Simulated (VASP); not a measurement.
Write the native input for VASP 6.6.1 that does the following.

```yaml
Task: single point
Functional: r2SCAN
Potentials_or_basis: VASP PAW PBE potentials, release 64 (K_sv, Rb_sv, F)
Cutoff: 520 eV
k_mesh: 6 × 6 × 6
Occupations: gaussian, width 0.01 eV
Spin: no spin polarisation
Dipole_correction: no
Further_INCAR_settings: ALGO = Normal; EDIFF = 1e-07; NBANDS = 24
```

The system is KRbF2.

```
CELL_PARAMETERS angstrom
1.95197 1.12697 6.40806
-1.95197 1.12697 6.40806
0.00000 -2.25394 6.40806
ATOMIC_POSITIONS crystal
K 0.00000 0.00000 0.00000
Rb 0.50000 0.50000 0.50000
F 0.25488 0.25488 0.25488
F 0.74512 0.74512 0.74512
```

These files were run (other wordings do the same):

POSCAR

```
KRbF2
1.0
    1.9519673639      1.1269688830      6.4080576230
   -1.9519673639      1.1269688830      6.4080576230
    0.0000000000     -2.2539377660      6.4080576230
K Rb F
1 1 2
Direct
    1.0000000000      0.0000000000      0.0000000000
    0.5000000000      0.5000000000      0.5000000000
    0.2548798257      0.2548798257      0.2548798257
    0.7451201743      0.7451201743      0.7451201743
```

INCAR.step1

```
SYSTEM = KRbF2
PREC = Accurate
ENCUT = 520
ISMEAR = 0
SIGMA = 0.01
LREAL = .False.
LASPH = .True.
NELM = 60
NBANDS = 24
GGA = PE
ALGO = Normal
EDIFF = 1E-4
LWAVE = .True.
LCHARG = .False.
```

INCAR.step2

```
SYSTEM = KRbF2
PREC = Accurate
ENCUT = 520
EDIFF = 1E-7
ISMEAR = 0
SIGMA = 0.01
LREAL = .False.
LASPH = .True.
NELM = 60
ALGO = Normal
ISIF = 2
LWAVE = .False.
LCHARG = .True.
METAGGA = R2SCAN
LMIXTAU = .True.
LELF = .True.
LVHAR = .True.
NBANDS = 24
ISTART = 1
```

KPOINTS

```
Automatic mesh
0
Gamma
  6 6 6
  0 0 0
```

Potentials or basis: VASP PAW PBE potentials, release 64 (K_sv, Rb_sv, F).

Launch:

```sh
$ cat potpaw_PBE.64/K_sv/POTCAR potpaw_PBE.64/Rb_sv/POTCAR potpaw_PBE.64/F/POTCAR > POTCAR
$ cp INCAR.step1 INCAR
$ mpirun -np 1 vasp_std > vasp.out
$ cp INCAR.step2 INCAR
$ mpirun -np 1 vasp_std > vasp.out
```

It gave:

- Pressure: -0.9 GPa
- Largest force: 0.014 eV/Å
- Band gap on the k mesh: 6.49 eV

Caveat: the PAW data sets were made with another functional, which shifts forces and pressure a little.

It took 16 min on 1 thread of Intel(R) Xeon(R) Platinum 8375C CPU @ 2.90GHz (Ice Lake) (shared host), peak memory 0.45 GiB.
